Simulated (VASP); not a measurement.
# TiMo17S35 (a cell with a defect) in VASP: single point with LDA

Aim: the single point of TiMo17S35 (a cell with a defect) with LDA.

Everything below comes from runs of VASP 6.6.1. Logs are shortened: lines on timing, memory, paths and dates and some standing lists are left out, and cuts for length are marked.

**1. The cell of the first run**

The cell holds a defect, 53 atoms: a = 9.367 Å, b = 9.367 Å, c = 12.083 Å, α = 90.00°, β = 90.00°, γ = 120.00°.

**2. Single point, LDA**

INCAR

```
SYSTEM = TiMo17S35
PREC = Accurate ; ENCUT = 400
EDIFF = 1E-6 ; ISMEAR = -1
SIGMA = 0.01 ; LREAL = Auto
LASPH = .TRUE. ; NELM = 120
ALGO = Normal ; ISIF = 2
LWAVE = .FALSE. ; LCHARG = .FALSE.
GGA = CA ; NELECT = 458.0
NBANDS = 262 ; GGA_COMPAT = .FALSE.
```

KPOINTS

```
Automatic mesh
0
Gamma
  1 1 1
  0.25 0.25 0.25
```

POSCAR

```
TiMo17S35
1.0
    9.3669868000      0.0000000800      0.0000000000
   -4.6834934700      8.1120484800      0.0000000000
    0.0000000000      0.0000000000     12.0827026900
Mo S Ti
17 35 1
Direct
    0.2233909400      0.1109698000      0.2495695300
    0.1073833200      0.2185464800      0.7524467700
    0.2234037900      0.4442895900      0.2500729000
    0.1070470900      0.5576745100      0.7522445000
    0.2232397200      0.7771446700      0.2495558800
    0.1117468600      0.8895220200      0.7465589800
    0.5564851900      0.1107324800      0.2502067100
    0.4420738100      0.2220247600      0.7510099000
    0.5565625200      0.4442896100      0.2499495600
    0.5562019100      0.7771010900      0.2504430700
    0.4443937400      0.8880632800      0.7511257600
    0.8901153500      0.1107205000      0.2503066200
    0.7816559200      0.2250200900      0.7507161200
    0.8900636100      0.4439730800      0.2495744300
    0.7773481000      0.5525182700      0.7466792700
    0.8900118700      0.7773678700      0.2503264700
    0.7789799200      0.8953570400      0.7483098400
    0.2211204200      0.1171054300      0.6199090100
    0.1134960300      0.2217376800      0.3803660200
    0.2181657500      0.1094216400      0.8812689900
    0.1129518700      0.2218729800      0.1194250400
    0.1126987000      0.5550009300      0.3803857400
    0.2223153100      0.4466918100      0.8697614300
    0.1129251500      0.5536514500      0.1188433200
    0.2220604100      0.7731428000      0.6194542100
    0.1133711600      0.8880061800      0.3804988200
    0.2188706600      0.7794819700      0.8811012900
    0.1121049800      0.8873048700      0.1196551800
    0.5551946500      0.1129273400      0.6205836300
    0.4459507000      0.2217391600      0.3805416700
    0.5560016500      0.1128363400      0.8797697300
    0.4460901600      0.2213809100      0.1194428900
    0.5500631700      0.4459117300      0.6204087500
    0.4458211300      0.5545154900      0.3809092500
    0.5587249400      0.4464937200      0.8813912100
    0.4456231900      0.5546942800      0.1194687400
    0.5524402500      0.7771514100      0.6208666600
    0.4459362800      0.8878897800      0.3808135000
    0.5604571000      0.7824250700      0.8807890600
    0.4462203300      0.8875566000      0.1194849500
    0.8936663200      0.1190805100      0.6178484900
    0.7795614300      0.2215309100      0.3805172700
    0.8903062400      0.1115790200      0.8822711400
    0.7793799200      0.2210385400      0.1194835100
    0.8928649600      0.4456273500      0.6189936500
    0.7795056500      0.5540324500      0.3806697800
    0.8888121100      0.4494096400      0.8809611400
    0.7792917000      0.5546603800      0.1196797500
    0.8859698900      0.7795015700      0.6188644000
    0.7795409600      0.8878006100      0.3806536900
    0.8870570800      0.7786819800      0.8759088000
    0.7793354900      0.8875846300      0.1199885200
    0.4524594300      0.5588777500      0.7550767400
```

Potentials or basis: VASP PAW LDA potentials, release 64 (Mo_sv, S, Ti_sv).

On the command line:

```
$ cat potpaw_LDA.64/Mo_sv/POTCAR potpaw_LDA.64/S/POTCAR potpaw_LDA.64/Ti_sv/POTCAR > POTCAR
$ mpirun -np 1 vasp_std > vasp.out
```

OUTCAR:

```text
SYSTEM = TiMo17S35
   PREC = Accurate
   ENCUT = 400
   EDIFF = 1E-6
   ISMEAR = -1
   LREAL = Auto
   LASPH = .TRUE.
   NELM = 120
   ISIF = 2
   GGA = CA
   NELECT = 458.0

 ion  position               nearest neighbor table
   1  0.223  0.111  0.250-  21 2.39  19 2.39  32 2.39  28 2.40  30 2.40  26 2.40  12 3.12   7 3.12
                             9 3.12   3 3.12  16 3.12   5 3.13
   2  0.107  0.219  0.752-  23 2.33  43 2.36  20 2.37  18 2.37  41 2.38  17 3.05  13 3.08   6 3.10
                             8 3.12   4 3.18
   3  0.223  0.444  0.250-  24 2.39  22 2.39  19 2.40  36 2.40  21 2.40  34 2.40  10 3.12   5 3.12
                             9 3.12  14 3.12   1 3.12  12 3.12
   4  0.107  0.558  0.752-  23 2.32  47 2.36  45 2.37  25 2.37  27 2.38  15 3.07  13 3.08   6 3.09
                            11 3.13   2 3.18
   5  0.223  0.777  0.250-  28 2.38  26 2.39  40 2.40  22 2.40  38 2.40  24 2.40   3 3.12  10 3.12
                            14 3.12  16 3.12   7 3.12   1 3.13
   6  0.112  0.890  0.747-  49 2.39  25 2.40  27 2.40  18 2.40  51 2.40  20 2.42   4 3.09   2 3.10
                             8 3.10  11 3.12  15 3.14  17 3.14
   7  0.556  0.111  0.250-  30 2.39  32 2.39  42 2.40  38 2.40  44 2.40  40 2.40   1 3.12  14 3.12
                             5 3.12  10 3.12   9 3.12  12 3.13
   8  0.442  0.222  0.751-  31 2.39  18 2.39  29 2.39  20 2.40  33 2.41  35 2.41   6 3.10  53 3.11
                            15 3.12   2 3.12  11 3.14  13 3.17
   9  0.557  0.444  0.250-  36 2.39  34 2.39  48 2.40  30 2.40  32 2.40  46 2.40  10 3.12   3 3.12
[... 50 lines left out ...]
  51  0.887  0.779  0.876-  17 2.39   6 2.40  15 2.41
  52  0.779  0.888  0.120-  16 2.39  12 2.40  10 2.40
  53  0.452  0.559  0.755-  23 2.33  35 2.34  33 2.36  39 2.37  37 2.40  15 3.08  17 3.11   8 3.11
                            11 3.12

  LATTYP: Found a hexagonal cell.
 ALAT       =     9.3669868000
 C/A-ratio  =     1.2899241718

  Lattice vectors:

 A1 = (   9.3669868000,   0.0000000800,   0.0000000000)
 A2 = (  -4.6834934700,   8.1120484800,   0.0000000000)
 A3 = (   0.0000000000,   0.0000000000,  12.0827026900)

Analysis of symmetry for initial positions (statically):
=====================================================================
 Subroutine PRICEL returns:
 Original cell was already a primitive cell.

 Routine SETGRP: Setting up the symmetry group for a
 hexagonal supercell.

 Subroutine GETGRP returns: Found  1 space group operations
 (whereof  1 operations were pure point group operations)
 out of a pool of 24 trial point group operations.

The static configuration has the point symmetry C_1 .

Analysis of symmetry for dynamics (positions and initial velocities):
=====================================================================
 Subroutine PRICEL returns:
 Original cell was already a primitive cell.

[... 202 lines left out ...]
   NUPDOWN=      -1.0000    fix difference up-down
   EMIN   =  10.00;   EMAX   =-10.00  energy-range for DOS
   EFERMI =   0.00;   METHOD = LEGACY
   ISMEAR =    -1;   SIGMA  =   0.01  broadening in eV -4-tet -1-fermi 0-gaus
   EFERMI_NEDOS =   21; number of points for ismear=-14 and -15
   IALGO  =     38    algorithm
   IMIX   =      4    mixing-type and parameters
     AMIX     =   0.40;   BMIX     =  1.00
     AMIX_MAG =   1.60;   BMIX_MAG =  1.00
  volume/ion in A,a.u.               =      17.32       116.90
  Fermi-wavevector in a.u.,A,eV,Ry     =   1.298370  2.453564 22.936221  1.685765
  Thomas-Fermi vector in A             =   2.429703
   LORBIT       =      0    0 simple, 1 ext, 2 COOP (PROOUT), +10 PAW based schemes
   GGA     = CA    functional components
   LHFCALC =     F    Hartree Fock is set to
   AEXX    =    0.0000 exact exchange contribution
   IVDW    =     0    specifies the selected vdW correction
   LEPSILON=     F    determine dielectric tensor
   LRPA    =     F    only Hartree local field effects (RPA)
 non-spin polarized calculation
  energy-cutoff  :      400.00
  volume of cell :      918.11
 maximum number of plane-waves:     16670
 NGX is ok and might be reduce to    64
   NGX = 31   NGY = 31   NGZ = 39

 number of electron     458.0000065 magnetization

 Free energy of the ion-electron system (eV)
  ---------------------------------------------------
  ext. energy  EPLUGINS =         0.00000000
  ---------------------------------------------------
  free energy    TOTEN  =      -443.77379918 eV

  energy without entropy =     -443.77163137  energy(sigma->0) =     -443.77271528

 E-fermi :   7.0006     XC(G=0): -11.2424

 val. band max:        6.9624599063   @ k =   0.5000   0.2500   0.2500
 cond. band min:       7.0338799584   @ k =   0.5000  -0.2500   0.2500
 fundamental gap:      0.0714200520
 Fermi energy:         7.0006065437

 k-point     1 :       0.2500    0.2500    0.2500
  band No.  band energies     occupation
      1     -53.5448      2.00000
      2     -53.5266      2.00000
      3     -53.5118      2.00000
      4     -53.5008      2.00000
      5     -53.4905      2.00000
      6     -53.4868      2.00000
[... 1453 lines left out ...]
    240       9.3209      0.00000
    241       9.3460      0.00000
 [bands above 241 left out]

------------------------ aborting loop because EDIFF is reached ----------------------------------------

  FORCE on cell =-STRESS in cart. coord.  units (eV):
  Direction    XX          YY          ZZ          XY          YZ          ZX
  --------------------------------------------------------------------------------------
  -------------------------------------------------------------------------------------
  Total      -32.6628060    -33.3236489    -54.7178904     -1.6795407      0.2736527      0.5724109
  in kB      -56.9993020    -58.1525274    -95.4872509     -2.9309376      0.4775466      0.9989044
  external PRESSURE =     -70.2130268 kB  Pullay stress =       0.0000000 kB

 VOLUME and BASIS-vectors are now :
 -----------------------------------------------------------------------------
  energy-cutoff  :      400.00
  volume of cell :      918.11
      direct lattice vectors                 reciprocal lattice vectors
     9.366986800  0.000000080  0.000000000     0.106757917  0.061636713  0.000000000
    -4.683493470  8.112048480  0.000000000    -0.000000001  0.123273424  0.000000000
     0.000000000  0.000000000 12.082702690     0.000000000  0.000000000  0.082762940

 POSITION                                       TOTAL-FORCE (eV/Angst)
 -----------------------------------------------------------------------------------
      1.57277      0.90019      3.01547         0.169463     -0.111367      0.046003
     -0.01770      1.77286      9.09159        -0.189613      0.056489      0.128462
      0.01179      3.60410      3.02156         0.188448     -0.086900     -0.021481
     -1.60916      4.52388      9.08915        -0.137473      0.003897      0.148047
     -1.54867      6.30424      3.01531         0.187340     -0.102149      0.021025
     -3.11934      7.21585      9.02045        -0.245576      0.120972      0.280902
[... 45 lines left out ...]
      3.14303      7.20013      1.44979        -0.114810      0.061151      0.390410
      1.62068      4.53364      9.12337        -0.058867      0.283284      0.281411
 -----------------------------------------------------------------------------------
    total drift:                               -0.001315     -0.001287     -0.005532

  FREE ENERGIE OF THE ION-ELECTRON SYSTEM (eV)
  ---------------------------------------------------
  free  energy   TOTEN  =      -443.7737991783 eV

  energy  without entropy=     -443.7716313728  energy(sigma->0) =     -443.77271528
```

It took 40 min on 1 thread of Intel Xeon Platinum 8375C at 2.90GHz (Ice Lake), shared host; peak memory 0.89 GiB.

What came out:

```
Free energy   : -443.7738 eV
Largest force : 0.503 eV/Å
```

Forces in eV/Å, atoms in the order of the input:
```
Mo   0.169 -0.111  0.046
Mo  -0.190  0.056  0.128
Mo   0.188 -0.087 -0.021
Mo  -0.137  0.004  0.148
Mo   0.187 -0.102  0.021
Mo  -0.246  0.121  0.281
Mo   0.171 -0.098 -0.020
Mo  -0.048  0.159  0.110
Mo   0.149 -0.126  0.024
Mo   0.188 -0.039 -0.062
Mo  -0.375  0.259  0.077
Mo   0.127 -0.070 -0.085
Mo  -0.114  0.132 -0.060
Mo   0.155 -0.106  0.040
Mo  -0.331  0.174  0.169
Mo   0.182 -0.130 -0.009
Mo  -0.267 -0.112 -0.205
S    0.044 -0.063  0.255
S   -0.104 -0.022 -0.401
S    0.144 -0.105 -0.433
S   -0.100  0.049  0.371
S   -0.103  0.039 -0.438
S    0.116 -0.059 -0.452
S   -0.096  0.080  0.406
S    0.038 -0.014  0.340
S   -0.102  0.060 -0.397
S    0.110 -0.043 -0.438
S   -0.096  0.072  0.390
S    0.068 -0.090  0.377
S   -0.070  0.038 -0.392
S    0.069 -0.061 -0.403
S   -0.082  0.075  0.378
S    0.160 -0.183  0.348
S   -0.043  0.053 -0.440
S    0.160 -0.012 -0.453
S   -0.062  0.038  0.405
S    0.132 -0.069  0.396
S   -0.089  0.038 -0.404
S    0.068 -0.078 -0.332
S   -0.077  0.057  0.397
S    0.078 -0.066  0.493
S   -0.067  0.053 -0.381
S    0.057  0.010 -0.401
S   -0.068  0.029  0.420
S    0.072 -0.087  0.282
S   -0.094  0.067 -0.397
S    0.117 -0.045 -0.343
S   -0.087  0.057  0.374
S    0.179 -0.097  0.339
S   -0.102  0.064 -0.336
S    0.198 -0.048 -0.385
S   -0.115  0.061  0.390
Ti  -0.059  0.283  0.281
```

Caveat: the cell carries a net charge on a neutralising background, which shifts energy and pressure; the cell is charged against a uniform background, so pressure and absolute levels hang on convention.
